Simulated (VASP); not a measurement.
# Mg8HS8 (a cell with a defect) in VASP: relaxation of the atoms with PBE

Aim: the relaxation of the atoms of Mg8HS8 (a cell with a defect) with PBE.

Everything below comes from runs of VASP 6.6.1. Logs are shortened: lines on timing, memory, paths and dates and some standing lists are left out, and cuts for length are marked.

## Step 1: The cell of the first run

The cell holds a defect, 17 atoms: a = 7.396 Å, b = 7.396 Å, c = 7.396 Å, α = 60.00°, β = 60.00°, γ = 60.00°.

## Step 2: Relaxation of the atoms, PBE (with an interstitial atom)

The input, INCAR:

```
SYSTEM = Mg8HS8
ALGO = Normal
EDIFF = 1E-6
EDIFFG = -0.02
ENCUT = 520
GGA = PE
IBRION = 2
ISIF = 2
ISMEAR = 0
LASPH = .TRUE.
LCHARG = .FALSE.
LREAL = Auto
LWAVE = .FALSE.
NELECT = 64.0
NELM = 100
NSW = 80
PREC = Accurate
SIGMA = 0.02
```

The input, KPOINTS:

```
k-points
0
G
  2 2 2
  0 0 0
```

The input, POSCAR:

```
Mg8HS8
1.0
    0.0000000000      5.2297550323     -5.2297550323
    5.2297550323      5.2297550323      0.0000000000
    5.2297550323      0.0000000000     -5.2297550323
Mg S H
8 8 1
Direct
    0.0000000000      0.5000000000      0.0000000000
    0.0000000000      0.0000000000      0.0000000000
    0.5000000000      0.5000000000      0.0000000000
    0.5000000000      0.0000000000      0.0000000000
    0.0000000000      0.5000000000      0.5000000000
    0.0000000000      0.0000000000      0.5000000000
    0.5000000000      0.5000000000      0.5000000000
    0.5000000000      0.0000000000      0.5000000000
    0.2500000000      0.7500000000      0.2500000000
    0.2500000000      0.2500000000      0.2500000000
    0.7500000000      0.7500000000      0.2500000000
    0.7500000000      0.2500000000      0.2500000000
    0.2500000000      0.7500000000      0.7500000000
    0.2500000000      0.2500000000      0.7500000000
    0.7500000000      0.7500000000      0.7500000000
    0.7500000000      0.2500000000      0.7500000000
    0.8861962270      0.3863742673      0.8757604739
```

Potentials or basis: VASP PAW PBE potentials, release 64 (Mg, S, H).

Started as:

```bash
> cat potpaw_PBE.64/Mg/POTCAR potpaw_PBE.64/S/POTCAR potpaw_PBE.64/H/POTCAR > POTCAR
> mpirun -np 1 vasp_std > vasp.out
```

OUTCAR:

```text
SYSTEM = Mg8HS8
   EDIFF = 1E-6
   EDIFFG = -0.02
   ENCUT = 520
   GGA = PE
   IBRION = 2
   ISIF = 2
   ISMEAR = 0
   LASPH = .TRUE.
   LREAL = Auto
   NELECT = 64.0
   NELM = 100
   NSW = 80
   PREC = Accurate

 ion  position               nearest neighbor table
   1  0.000  0.500  0.000-  17 2.12  11 2.61  12 2.61  13 2.61  14 2.61  15 2.61  10 2.61
   2  0.000  0.000  0.000-   9 2.61  11 2.61  12 2.61  13 2.61  14 2.61  16 2.61
   3  0.500  0.500  0.000-   9 2.61  10 2.61  12 2.61  13 2.61  15 2.61  16 2.61
   4  0.500  0.000  0.000-   9 2.61  10 2.61  11 2.61  14 2.61  15 2.61  16 2.61
   5  0.000  0.500  0.500-   9 2.61  10 2.61  11 2.61  14 2.61  15 2.61  16 2.61
   6  0.000  0.000  0.500-   9 2.61  10 2.61  12 2.61  13 2.61  15 2.61  16 2.61
   7  0.500  0.500  0.500-   9 2.61  11 2.61  12 2.61  13 2.61  14 2.61  16 2.61
   8  0.500  0.000  0.500-  10 2.61  11 2.61  12 2.61  13 2.61  14 2.61  15 2.61
   9  0.250  0.750  0.250-   2 2.61   3 2.61   4 2.61   5 2.61   6 2.61   7 2.61
  10  0.250  0.250  0.250-   1 2.61   3 2.61   4 2.61   5 2.61   6 2.61   8 2.61
  11  0.750  0.750  0.250-   1 2.61   2 2.61   4 2.61   5 2.61   7 2.61   8 2.61
  12  0.750  0.250  0.250-   1 2.61   2 2.61   3 2.61   6 2.61   7 2.61   8 2.61
  13  0.250  0.750  0.750-   1 2.61   2 2.61   3 2.61   6 2.61   7 2.61   8 2.61
  14  0.250  0.250  0.750-   1 2.61   2 2.61   4 2.61   5 2.61   7 2.61   8 2.61
  15  0.750  0.750  0.750-   1 2.61   3 2.61   4 2.61   5 2.61   6 2.61   8 2.61
  16  0.750  0.250  0.750-   2 2.61   3 2.61   4 2.61   5 2.61   6 2.61   7 2.61
  17  0.886  0.386  0.876-   1 2.12

  LATTYP: Found a face centered cubic cell.
 ALAT       =    10.4595100646

  Lattice vectors:

 A1 = (   0.0000000000,   5.2297550323,  -5.2297550323)
 A2 = (   5.2297550323,   5.2297550323,   0.0000000000)
 A3 = (   5.2297550323,   0.0000000000,  -5.2297550323)

Analysis of symmetry for initial positions (statically):
=====================================================================
 Subroutine PRICEL returns:
 Original cell was already a primitive cell.

 Routine SETGRP: Setting up the symmetry group for a
 face centered cubic supercell.

 Subroutine GETGRP returns: Found  1 space group operations
 (whereof  1 operations were pure point group operations)
 out of a pool of 48 trial point group operations.

The static configuration has the point symmetry C_1 .

Analysis of symmetry for dynamics (positions and initial velocities):
=====================================================================
 Subroutine PRICEL returns:
 Original cell was already a primitive cell.

 Routine SETGRP: Setting up the symmetry group for a
 face centered cubic supercell.

 Subroutine GETGRP returns: Found  1 space group operations
 (whereof  1 operations were pure point group operations)
 out of a pool of 48 trial point group operations.

The dynamic configuration has the point symmetry C_1 .

 Subroutine INISYM returns: Found  1 space group operations
 (whereof  1 operations are pure point group operations),
 and found     1 'primitive' translations

----------------------------------------------------------------------------------------

                                     Primitive cell

  volume of cell :     286.0711

  direct lattice vectors                    reciprocal lattice vectors
     0.000000000  5.229755032 -5.229755032    -0.095606773  0.095606773 -0.095606773
     5.229755032  5.229755032  0.000000000     0.095606773  0.095606773  0.095606773
     5.229755032  0.000000000 -5.229755032     0.095606773 -0.095606773 -0.095606773

  length of vectors
     7.395990495  7.395990495  7.395990495     0.165595788  0.165595788  0.165595788

  position of ions in fractional coordinates (direct lattice)
     0.000000000  0.500000000  0.000000000
     0.000000000  0.000000000  0.000000000
     0.500000000  0.500000000  0.000000000
     0.500000000  0.000000000  0.000000000
     0.000000000  0.500000000  0.500000000
     0.000000000  0.000000000  0.500000000
[... 9 lines left out ...]
     0.750000000  0.250000000  0.750000000
     0.886196227  0.386374267  0.875760474

  ion indices of the primitive-cell ions
   primitive index   ion index
                 1           1
                 2           2
                 3           3
                 4           4
                 5           5
                 6           6
[... 9 lines left out ...]
                16          16
                17          17

----------------------------------------------------------------------------------------

 KPOINTS: k-points

Automatic generation of k-mesh.
 Grid dimensions read from file:
 generate k-points for:    2    2    2

 Generating k-lattice:

  Cartesian coordinates                     Fractional coordinates (reciprocal lattice)
    -0.047803386  0.047803386 -0.047803386     0.500000000  0.000000000  0.000000000
     0.047803386  0.047803386  0.047803386     0.000000000  0.500000000  0.000000000
     0.047803386 -0.047803386 -0.047803386     0.000000000  0.000000000  0.500000000

  Length of vectors
     0.082797894  0.082797894  0.082797894

  Shift w.r.t. Gamma in fractional coordinates (k-lattice)
     0.000000000  0.000000000  0.000000000

 Subroutine IBZKPT returns following result:
 ===========================================

 Found      8 irreducible k-points:

 Following reciprocal coordinates:
            Coordinates               Weight
  0.000000  0.000000  0.000000      1.000000
  0.500000  0.000000  0.000000      1.000000
  0.000000  0.500000  0.000000      1.000000
  0.000000  0.000000  0.500000      1.000000
  0.500000  0.500000  0.500000      1.000000
  0.500000  0.500000  0.000000      1.000000
  0.000000  0.500000  0.500000      1.000000
  0.500000  0.000000  0.500000      1.000000
   k-points           NKPTS =      8   k-points in BZ     NKDIM =      8   number of bands    NBANDS=     41
   number of dos      NEDOS =    301   number of ions     NIONS =     17
   total plane-waves  NPLWV = 175616
   dimension x,y,z NGX =    56 NGY =   56 NGZ =   56
   dimension x,y,z NGXF=   112 NGYF=  112 NGZF=  112
   ions per type =               8   8   1
   NGX,Y,Z   is equivalent  to a cutoff of  12.59, 12.59, 12.59 a.u.
   NGXF,Y,Z  is equivalent  to a cutoff of  25.18, 25.18, 25.18 a.u.
 SYSTEM =  Mg8HS8
   PREC   = accura    normal or accurate (medium, high low for compatibility)
   ISTART =      0    job   : 0-new  1-cont  2-samecut
   ICHARG =      2    charge: 1-file 2-atom 10-const
   ISPIN  =      1    spin polarized calculation?
   LNONCOLLINEAR =      F non collinear calculations
   LSORBIT =      F    spin-orbit coupling
   LASPH  =      T    aspherical Exc in radial PAW
   ENCUT  =  520.0 eV  38.22 Ry    6.18 a.u.  13.75 13.75 13.75*2*pi/ulx,y,z
   NELM   =    100;   NELMIN=  2; NELMDL= -5     # of ELM steps
   EDIFF  = 0.1E-05   stopping-criterion for ELM
   LREAL  =      T    real-space projection
   EDIFFG = -.2E-01   stopping-criterion for IOM
   NSW    =     80    number of steps for IOM
   IBRION =      2    ionic relax: 0-MD 1-quasi-New 2-CG
   NFREE  =      1    steps in history (QN), initial steepest desc. (CG)
   ISIF   =      2    stress and relaxation
   ISYM   =      2    0-nonsym 1-usesym 2-fastsym
   POTIM  = 0.5000    time-step for ionic-motion
   TEBEG  =    0.0;   TEEND  =   0.0 temperature during run
   PSTRESS=    0.0 pullay stress
   NELECT =      64.0000    total number of electrons
   NUPDOWN=      -1.0000    fix difference up-down
   EMIN   =  10.00;   EMAX   =-10.00  energy-range for DOS
   EFERMI =   0.00;   METHOD = LEGACY
   ISMEAR =     0;   SIGMA  =   0.02  broadening in eV -4-tet -1-fermi 0-gaus
   EFERMI_NEDOS =   21; number of points for ismear=-14 and -15
   IALGO  =     38    algorithm
   IMIX   =      4    mixing-type and parameters
     AMIX     =   0.40;   BMIX     =  1.00
     AMIX_MAG =   1.60;   BMIX_MAG =  1.00
  volume/ion in A,a.u.               =      16.83       113.56
  Fermi-wavevector in a.u.,A,eV,Ry     =   0.993826  1.878058 13.438327  0.987689
  Thomas-Fermi vector in A             =   2.125734
   LORBIT       =      0    0 simple, 1 ext, 2 COOP (PROOUT), +10 PAW based schemes
   GGA     = PE    functional components
   LHFCALC =     F    Hartree Fock is set to
   AEXX    =    0.0000 exact exchange contribution
   IVDW    =     0    specifies the selected vdW correction
   LEPSILON=     F    determine dielectric tensor
   LRPA    =     F    only Hartree local field effects (RPA)
 conjugate gradient relaxation of ions
 non-spin polarized calculation
 Gauss-broadening in eV      SIGMA  =   0.02
  energy-cutoff  :      520.00
  volume of cell :      286.07
 maximum number of plane-waves:      7768
 NGX is ok and might be reduce to    56

--------------------------------------- Ionic step        1  -------------------------------------------

 number of electron      64.0000003 magnetization

 Free energy of the ion-electron system (eV)
  ---------------------------------------------------
  ext. energy  EPLUGINS =         0.00000000
  ---------------------------------------------------
  free energy    TOTEN  =       -73.17517564 eV

  energy without entropy =      -73.17122955  energy(sigma->0) =      -73.17320259

------------------------ aborting loop because EDIFF is reached ----------------------------------------

  FORCE on cell =-STRESS in cart. coord.  units (eV):
  Direction    XX          YY          ZZ          XY          YZ          ZX
  --------------------------------------------------------------------------------------
  -------------------------------------------------------------------------------------
  Total       -7.6064248     -7.6125636     -7.6063358      0.3774787     -0.3842415     -0.7752441
  in kB      -42.6007378    -42.6351194    -42.6002393      2.1141171     -2.1519930     -4.3418522
  external PRESSURE =     -42.6120322 kB  Pullay stress =       0.0000000 kB
[... 134 lines left out ...]
  FREE ENERGIE OF THE ION-ELECTRON SYSTEM (eV)
  ---------------------------------------------------
  free  energy   TOTEN  =       -73.3911649838 eV

  energy  without entropy=      -73.3911649838  energy(sigma->0) =      -73.39116498

[... ionic steps 4 to 39 ...]

--------------------------------------- Ionic step       40  -------------------------------------------

 number of electron      63.9999999 magnetization

------------------------ aborting loop because EDIFF is reached ----------------------------------------

  FORCE on cell =-STRESS in cart. coord.  units (eV):
  Direction    XX          YY          ZZ          XY          YZ          ZX
  --------------------------------------------------------------------------------------
  -------------------------------------------------------------------------------------
  Total       -4.6228370     -7.6215143     -4.5523252      0.0783000      0.0783789     -2.7062700
  in kB      -25.8907797    -42.6852487    -25.4958693      0.4385290      0.4389711    -15.1568051
  external PRESSURE =     -31.3572992 kB  Pullay stress =       0.0000000 kB
[... 87 lines left out ...]
  energy  without entropy=      -74.5982669273  energy(sigma->0) =      -74.59826693

--------------------------------------- Ionic step       42  -------------------------------------------

 number of electron      63.9999999 magnetization

 Free energy of the ion-electron system (eV)
  ---------------------------------------------------
  ext. energy  EPLUGINS =         0.00000000
  ---------------------------------------------------
  free energy    TOTEN  =       -74.59852081 eV

  energy without entropy =      -74.59852081  energy(sigma->0) =      -74.59852081

 E-fermi :   3.8136     XC(G=0):  -9.5982

 val. band max:        3.6817382664   @ k =   0.0000   0.0000   0.0000
 cond. band min:       5.9251951129   @ k =   0.0000   0.0000   0.0000
 fundamental gap:      2.2434568464
 Fermi energy:         3.8136215850

 k-point     1 :       0.0000    0.0000    0.0000
  band No.  band energies     occupation
      1      -9.7964      2.00000
      2      -8.6010      2.00000
      3      -7.6867      2.00000
      4      -7.6138      2.00000
      5      -7.4287      2.00000
      6      -7.4233      2.00000
[... 385 lines left out ...]
  FREE ENERGIE OF THE ION-ELECTRON SYSTEM (eV)
  ---------------------------------------------------
  free  energy   TOTEN  =       -74.5985208105 eV

  energy  without entropy=      -74.5985208105  energy(sigma->0) =      -74.59852081

 reached required accuracy - stopping structural energy minimisation
```

Wall time 1.7 h (1 thread of Intel Xeon Platinum 8259CL at 2.50GHz (Skylake/Cascade Lake), shared host); peak memory 0.48 GiB.

Results:

```yaml
Free_energy: -74.5985 eV
Energy_gained_by_relaxing: 83.7 meV/atom
Ionic_steps: 42
Largest_force_after_relaxing: 0.020 eV/Å
```

Forces on the atoms (eV/Å):
```
Mg  -0.001  0.000 -0.001
Mg   0.006  0.007 -0.008
Mg   0.005  0.012 -0.001
Mg  -0.011 -0.004  0.007
Mg   0.002  0.001 -0.007
Mg   0.001 -0.006 -0.002
Mg   0.009  0.001  0.000
Mg   0.008 -0.007 -0.017
S    0.007 -0.008  0.002
S   -0.003 -0.001  0.009
S   -0.009  0.010 -0.006
S   -0.001 -0.002  0.001
S   -0.001  0.009  0.003
S   -0.009 -0.008  0.003
S    0.001 -0.004  0.000
S    0.001  0.007  0.007
H   -0.006 -0.008  0.008
```

Step by step:
```
step  energy change (eV)  largest force (eV/Å)  pressure (GPa)
   1              0.0000                0.9178           -4.26
   3             -0.2160                0.5997           -3.95
   5             -0.3389                0.5982           -4.11
   7             -0.2732                1.8155           -2.51
   9             -0.4964                1.0019           -3.61
  11             -0.6499                1.2947           -2.83
  13             -0.8708                1.3276           -2.30
  15             -1.1118                0.6143           -3.09
  17             -1.2558                0.3329           -3.24
  19             -1.3060                0.2933           -3.08
  21             -1.3410                0.3395           -3.23
  23             -1.3736                0.2755           -3.08
  25             -1.3936                0.1474           -3.09
  27             -1.4054                0.1720           -3.19
  29             -1.4097                0.2365           -3.11
  31             -1.4143                0.1075           -3.17
  33             -1.4189                0.0683           -3.16
  35             -1.4209                0.0393           -3.14
  37             -1.4222                0.0831           -3.16
  39             -1.4228                0.0318           -3.15
  41             -1.4231                0.0200           -3.13
  42             -1.4233                0.0197           -3.13
```

Final structure:
```cif
data_structure
_symmetry_space_group_name_H-M 'P 1'
_symmetry_Int_Tables_number 1
_cell_length_a 7.3960
_cell_length_b 7.3960
_cell_length_c 7.3960
_cell_angle_alpha 60.000
_cell_angle_beta 60.000
_cell_angle_gamma 60.000
_cell_volume 286.07
loop_
_atom_site_label
_atom_site_type_symbol
_atom_site_fract_x
_atom_site_fract_y
_atom_site_fract_z
_atom_site_occupancy
Mg1 Mg 0.00539 0.47993 0.03662 1
Mg2 Mg 0.99503 0.99337 0.00601 1
Mg3 Mg 0.49289 0.48529 0.01128 1
Mg4 Mg 0.49204 0.99454 0.01768 1
Mg5 Mg 0.00509 0.48026 0.47989 1
Mg6 Mg 0.00062 0.99393 0.50314 1
Mg7 Mg 0.49262 0.49113 0.50842 1
Mg8 Mg 0.49206 0.99465 0.49725 1
S1 S 0.24571 0.74118 0.25502 1
S2 S 0.25409 0.23213 0.25800 1
S3 S 0.74421 0.74125 0.25813 1
S4 S 0.74539 0.24060 0.25933 1
S5 S 0.24533 0.74082 0.75945 1
S6 S 0.23914 0.24765 0.75765 1
S7 S 0.74935 0.73661 0.75779 1
S8 S 0.74525 0.24034 0.75614 1
H1 H 0.94198 0.55270 0.75394 1
```

Caveat: the k points lie up to 0.52 Å⁻¹ apart; the cell carries a net charge on a neutralising background, which shifts energy and pressure; the cell differs from its parent crystal (with an interstitial atom); the cell is charged against a uniform background, so pressure and absolute levels hang on convention.
